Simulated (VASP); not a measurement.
# Cu in VASP: relaxation of the atoms with r2SCAN

Aim: the relaxation of the atoms of Cu with r2SCAN.

All numbers are computed with VASP 6.6.1; they aren't measurements. Logs are shortened: lines on timing, memory, paths and dates and some standing lists are left out, and cuts for length are marked.

## Step 1: The cell of the first run

The cell holds a slab with vacuum, 5 atoms: a = 2.531 Å, b = 2.531 Å, c = 25.260 Å, α = 90.00°, β = 90.00°, γ = 120.00°.

## Step 2: Relaxation of the atoms, r2SCAN

The input, POSCAR:

```
Cu
1.0
    2.5305027254      0.0000000000      0.0000000000
   -1.2652513627      2.1914796445      0.0000000000
    0.0000000000      0.0000000000     25.2597111201
Cu
5
Selective dynamics
Direct
    0.6666666667      0.3333333333      0.3365042442  F F F
    0.3333333333      0.6666666667      0.4182521221  F F F
    0.6666666667      0.3333333333      0.5000000000  T T T
    0.3333333333      0.6666666667      0.5817478779  T T T
    0.6666666667      0.3333333333      0.6634957558  T T T
```

The input, INCAR.step1:

```
SYSTEM = Cu
PREC = Accurate
ENCUT = 520
ISMEAR = 0
SIGMA = 0.1
LREAL = .FALSE.
LASPH = .TRUE.
NELM = 60
LDIPOL = .TRUE.
IDIPOL = 3
DIPOL = 0.5 0.5 0.500
GGA = PE
ALGO = Normal
EDIFF = 1E-4
LWAVE = .TRUE.
LCHARG = .FALSE.
KPAR = 2
```

The input, INCAR.step2:

```
SYSTEM = Cu
PREC = Accurate
ENCUT = 520
EDIFF = 1E-6
ISMEAR = 0
SIGMA = 0.1
LREAL = .FALSE.
LASPH = .TRUE.
NELM = 60
ALGO = Normal
ISIF = 2
LWAVE = .FALSE.
LCHARG = .FALSE.
LDIPOL = .TRUE.
IDIPOL = 3
DIPOL = 0.5 0.5 0.500
METAGGA = R2SCAN
LMIXTAU = .TRUE.
IBRION = 2
NSW = 90
EDIFFG = -0.03
ISTART = 1
KPAR = 2
```

The input, KPOINTS:

```
regular mesh
0
G
  12 12 1
  0 0 0
```

Potentials or basis: VASP PAW PBE potentials, release 64 (Cu).

The run is started by

```
cat potpaw_PBE.64/Cu/POTCAR > POTCAR
cp INCAR.step1 INCAR
mpirun -np 2 vasp_std > vasp.out
cp INCAR.step2 INCAR
mpirun -np 2 vasp_std > vasp.out
```

OUTCAR:

```text
SYSTEM = Cu
   PREC = Accurate
   ENCUT = 520
   EDIFF = 1E-6
   ISMEAR = 0
   LREAL = .FALSE.
   LASPH = .TRUE.
   NELM = 60
   ISIF = 2
   METAGGA = R2SCAN
   IBRION = 2
   NSW = 90
   EDIFFG = -0.03
   ISTART = 1

 ion  position               nearest neighbor table
   1  0.667  0.333  0.337-   2 2.53   2 2.53   2 2.53
   2  0.333  0.667  0.418-   1 2.53   3 2.53   1 2.53   3 2.53   1 2.53   3 2.53
   3  0.667  0.333  0.500-   2 2.53   4 2.53   2 2.53   4 2.53   2 2.53   4 2.53
   4  0.333  0.667  0.582-   3 2.53   5 2.53   3 2.53   5 2.53   3 2.53   5 2.53
   5  0.667  0.333  0.663-   4 2.53   4 2.53   4 2.53

  LATTYP: Found a hexagonal cell.
 ALAT       =     2.5305027254
 C/A-ratio  =     9.9820920430

  Lattice vectors:

 A1 = (   2.5305027254,   0.0000000000,   0.0000000000)
 A2 = (  -1.2652513627,   2.1914796445,   0.0000000000)
 A3 = (   0.0000000000,   0.0000000000,  25.2597111201)

Analysis of symmetry for initial positions (statically):
=====================================================================
 Subroutine PRICEL returns:
 Original cell was already a primitive cell.

 Routine SETGRP: Setting up the symmetry group for a
 hexagonal supercell.

 Subroutine GETGRP returns: Found 12 space group operations
 (whereof 12 operations were pure point group operations)
 out of a pool of 24 trial point group operations.

The static configuration has the point symmetry D_3h.

Analysis of symmetry for dynamics (positions and initial velocities):
=====================================================================
 Subroutine PRICEL returns:
 Original cell was already a primitive cell.

 Routine SETGRP: Setting up the symmetry group for a
 hexagonal supercell.

 Subroutine GETGRP returns: Found 12 space group operations
 (whereof 12 operations were pure point group operations)
 out of a pool of 24 trial point group operations.

The dynamic configuration has the point symmetry D_3h.

Analysis of constrained symmetry for selective dynamics:
=====================================================================
 Subroutine PRICEL returns:
 Original cell was already a primitive cell.

 Routine SETGRP: Setting up the symmetry group for a
 hexagonal supercell.

 Subroutine GETGRP returns: Found  6 space group operations
 (whereof  6 operations were pure point group operations)
 out of a pool of 24 trial point group operations.

The constrained configuration has the point symmetry C_3v.

 Subroutine INISYM returns: Found  6 space group operations
 (whereof  6 operations are pure point group operations),
 and found     1 'primitive' translations

----------------------------------------------------------------------------------------

                                     Primitive cell

  volume of cell :     140.0789

  direct lattice vectors                    reciprocal lattice vectors
     2.530502725  0.000000000  0.000000000     0.395178393  0.228156351  0.000000000
    -1.265251363  2.191479645  0.000000000     0.000000000  0.456312703  0.000000000
     0.000000000  0.000000000 25.259711120     0.000000000  0.000000000  0.039588735

  length of vectors
     2.530502725  2.530502725 25.259711120     0.456312703  0.456312703  0.039588735

  position of ions in fractional coordinates (direct lattice)
     0.666666667  0.333333333  0.336504244
     0.333333333  0.666666667  0.418252122
     0.666666667  0.333333333  0.500000000
     0.333333333  0.666666667  0.581747878
     0.666666667  0.333333333  0.663495756

  ion indices of the primitive-cell ions
   primitive index   ion index
                 1           1
                 2           2
                 3           3
                 4           4
                 5           5

----------------------------------------------------------------------------------------

 KPOINTS: regular mesh

Automatic generation of k-mesh.
 Grid dimensions read from file:
 generate k-points for:   12   12    1

 Generating k-lattice:

  Cartesian coordinates                     Fractional coordinates (reciprocal lattice)
     0.032931533  0.019013029  0.000000000     0.083333333  0.000000000  0.000000000
[... 41 lines left out ...]
   NGX,Y,Z   is equivalent  to a cutoff of  13.14, 13.14, 12.64 a.u.
   NGXF,Y,Z  is equivalent  to a cutoff of  26.28, 26.28, 25.27 a.u.
 SYSTEM =  Cu
   PREC   = accura    normal or accurate (medium, high low for compatibility)
   ISTART =      1    job   : 0-new  1-cont  2-samecut
   ICHARG =      0    charge: 1-file 2-atom 10-const
   ISPIN  =      1    spin polarized calculation?
   LNONCOLLINEAR =      F non collinear calculations
   LSORBIT =      F    spin-orbit coupling
   LASPH  =      T    aspherical Exc in radial PAW
   ENCUT  =  520.0 eV  38.22 Ry    6.18 a.u.   4.71  4.71 46.97*2*pi/ulx,y,z
   NELM   =     60;   NELMIN=  2; NELMDL=  0     # of ELM steps
   EDIFF  = 0.1E-05   stopping-criterion for ELM
   LREAL  =      F    real-space projection
   EDIFFG = -.3E-01   stopping-criterion for IOM
   NSW    =     90    number of steps for IOM
   IBRION =      2    ionic relax: 0-MD 1-quasi-New 2-CG
   NFREE  =      1    steps in history (QN), initial steepest desc. (CG)
   ISIF   =      2    stress and relaxation
   ISYM   =      2    0-nonsym 1-usesym 2-fastsym
   POTIM  = 0.5000    time-step for ionic-motion
   TEBEG  =    0.0;   TEEND  =   0.0 temperature during run
   PSTRESS=    0.0 pullay stress
   NELECT =      55.0000    total number of electrons
   NUPDOWN=      -1.0000    fix difference up-down
   EMIN   =  10.00;   EMAX   =-10.00  energy-range for DOS
   EFERMI =   0.00;   METHOD = LEGACY
   ISMEAR =     0;   SIGMA  =   0.10  broadening in eV -4-tet -1-fermi 0-gaus
   EFERMI_NEDOS =   21; number of points for ismear=-14 and -15
   IALGO  =     38    algorithm
   IMIX   =      4    mixing-type and parameters
     AMIX     =   0.40;   BMIX     =  1.00
     AMIX_MAG =   1.60;   BMIX_MAG =  1.00
  volume/ion in A,a.u.               =      28.02       189.06
  Fermi-wavevector in a.u.,A,eV,Ry     =   1.198776  2.265359 19.552454  1.437065
  Thomas-Fermi vector in A             =   2.334656
   LORBIT       =      0    0 simple, 1 ext, 2 COOP (PROOUT), +10 PAW based schemes
   METAGGA = R2SCAN    functional components
   LHFCALC =     F    Hartree Fock is set to
   AEXX    =    0.0000 exact exchange contribution
   IVDW    =     0    specifies the selected vdW correction
   LEPSILON=     F    determine dielectric tensor
   LRPA    =     F    only Hartree local field effects (RPA)
 conjugate gradient relaxation of ions
 non-spin polarized calculation
 Gauss-broadening in eV      SIGMA  =   0.10
  energy-cutoff  :      520.00
  volume of cell :      140.08
 maximum number of plane-waves:      3804
 NGX is ok and might be reduce to    20

--------------------------------------- Ionic step        1  -------------------------------------------

 number of electron      54.9999971 magnetization

 Free energy of the ion-electron system (eV)
  ---------------------------------------------------
  ext. energy  EPLUGINS =         0.00000000
  ---------------------------------------------------
  free energy    TOTEN  =       -52.99524129 eV

  energy without entropy =      -52.98217125  energy(sigma->0) =      -52.98870627

------------------------ aborting loop because EDIFF is reached ----------------------------------------

  FORCE on cell =-STRESS in cart. coord.  units (eV):
  Direction    XX          YY          ZZ          XY          YZ          ZX
  --------------------------------------------------------------------------------------
  -------------------------------------------------------------------------------------
  Total       -1.0412149     -1.0412149     -0.3053451      0.0000000      0.0000000      0.0000000
  in kB      -11.9090831    -11.9090831     -3.4924399      0.0000000      0.0000000      0.0000000
  external PRESSURE =      -9.1035353 kB  Pullay stress =       0.0000000 kB

 VOLUME and BASIS-vectors are now :
 -----------------------------------------------------------------------------
  energy-cutoff  :      520.00
  volume of cell :      140.08
      direct lattice vectors                 reciprocal lattice vectors
     2.530502725  0.000000000  0.000000000     0.395178393  0.228156351  0.000000000
    -1.265251363  2.191479645  0.000000000     0.000000000  0.456312703  0.000000000
     0.000000000  0.000000000 25.259711120     0.000000000  0.000000000  0.039588735

 POSITION                                       TOTAL-FORCE (eV/Angst)
 -----------------------------------------------------------------------------------
      1.26525      0.73049      8.50000        -0.000000      0.000000      0.038689
     -0.00000      1.46099     10.56493         0.000000     -0.000000      0.000893
      1.26525      0.73049     12.62986        -0.000000      0.000000      0.000068
     -0.00000      1.46099     14.69478        -0.000000      0.000000     -0.000865
      1.26525      0.73049     16.75971         0.000000     -0.000000     -0.038785
 -----------------------------------------------------------------------------------
    total drift:                               -0.000008      0.000005     -0.000050

  FREE ENERGIE OF THE ION-ELECTRON SYSTEM (eV)
  ---------------------------------------------------
  free  energy   TOTEN  =       -52.9952412889 eV

  energy  without entropy=      -52.9821712547  energy(sigma->0) =      -52.98870627

 dipolmoment           0.000000      0.000000      0.000094 electrons x Angstroem

--------------------------------------- Ionic step        2  -------------------------------------------

 number of electron      54.9999969 magnetization

 dipolmoment           0.000000      0.000000     -0.000083 electrons x Angstroem

 Free energy of the ion-electron system (eV)
  ---------------------------------------------------
  ext. energy  EPLUGINS =         0.00000000
  ---------------------------------------------------
  free energy    TOTEN  =       -52.99529867 eV

  energy without entropy =      -52.98224225  energy(sigma->0) =      -52.98877046

 E-fermi :   0.3901     XC(G=0):  -6.3511

 val. band max:        0.3186742678   @ k =   0.1667   0.1667   0.0000
 cond. band min:       0.4054062674   @ k =   0.2500   0.0833   0.0000
 fundamental gap:      0.0867319996
 Fermi energy:         0.3900666863

 k-point     1 :       0.0000    0.0000    0.0000
  band No.  band energies     occupation
      1      -9.1328      2.00000
      2      -8.2465      2.00000
      3      -6.8356      2.00000
      4      -5.5488      2.00000
      5      -5.0075      2.00000
      6      -2.8977      2.00000
[... 673 lines left out ...]
     32       5.2624      0.00000
     33       6.3036      0.00000

------------------------ aborting loop because EDIFF is reached ----------------------------------------

 vacuum level on the upper side and lower side of the slab       (xc-potential included)        -0.036        -0.033

  FORCE on cell =-STRESS in cart. coord.  units (eV):
  Direction    XX          YY          ZZ          XY          YZ          ZX
  --------------------------------------------------------------------------------------
  -------------------------------------------------------------------------------------
  Total       -1.0293759     -1.0293759     -0.2888625     -0.0000000      0.0000000      0.0000000
  in kB      -11.7736726    -11.7736726     -3.3039171     -0.0000000      0.0000000      0.0000000
  external PRESSURE =      -8.9504208 kB  Pullay stress =       0.0000000 kB

 VOLUME and BASIS-vectors are now :
 -----------------------------------------------------------------------------
  energy-cutoff  :      520.00
  volume of cell :      140.08
      direct lattice vectors                 reciprocal lattice vectors
     2.530502725  0.000000000  0.000000000     0.395178393  0.228156351  0.000000000
    -1.265251363  2.191479645  0.000000000     0.000000000  0.456312703  0.000000000
     0.000000000  0.000000000 25.259711120     0.000000000  0.000000000  0.039588735

 POSITION                                       TOTAL-FORCE (eV/Angst)
 -----------------------------------------------------------------------------------
      1.26525      0.73049      8.50000         0.000000      0.000000      0.038240
     -0.00000      1.46099     10.56493        -0.000000     -0.000000      0.000322
      1.26525      0.73049     12.62986        -0.000000      0.000000     -0.001151
     -0.00000      1.46099     14.69474         0.000000     -0.000000     -0.007634
      1.26525      0.73049     16.75784         0.000000     -0.000000     -0.029777
 -----------------------------------------------------------------------------------
    total drift:                               -0.000007      0.000004      0.002039

  FREE ENERGIE OF THE ION-ELECTRON SYSTEM (eV)
  ---------------------------------------------------
  free  energy   TOTEN  =       -52.9952986668 eV

  energy  without entropy=      -52.9822422481  energy(sigma->0) =      -52.98877046

 reached required accuracy - stopping structural energy minimisation

 vacuum level on the upper side and lower side of the slab         5.123         5.125
```

Run time: 5.1 min. Hardware: 2 MPI ranks of AMD EPYC 9R45 (Zen 5), shared host; peak memory 0.29 GiB.

Results:

```
Free energy               : -52.9953 eV
Energy gained by relaxing : 0.0 meV/atom
Ionic steps               : 2
Band gap on the k mesh    : zero (an odd number of electrons rules out a gap without spin polarisation)
```

Final structure:
```yaml
crystal:
  lattice:
    - [2.53050, 0.00000, 0.00000]
    - [-1.26525, 2.19148, 0.00000]
    - [0.00000, 0.00000, 25.25971]
  atoms:
    - { symbol: Cu, position: [0.66667, 0.33333, 0.33650] }
    - { symbol: Cu, position: [0.33333, 0.66667, 0.41825] }
    - { symbol: Cu, position: [0.66667, 0.33333, 0.50000] }
    - { symbol: Cu, position: [0.33333, 0.66667, 0.58175] }
    - { symbol: Cu, position: [0.66667, 0.33333, 0.66342] }
```

Levels at points of the mesh, in eV from the Fermi level:
```csv
k point,band 26,band 27,band 28,band 29,band 30,band 31
"(0.00, 0.00, 0.00)",-1.81,-1.81,-1.77,-1.77,-1.06,-0.35
"(0.50, 0.00, 0.00)",0.03,0.15,0.86,1.49,1.75,5.24
```

Caveat: the PAW data sets were made with another functional, which shifts forces and pressure a little.

The gap in the log of VASP goes by the Fermi energy; the results here count the filled bands.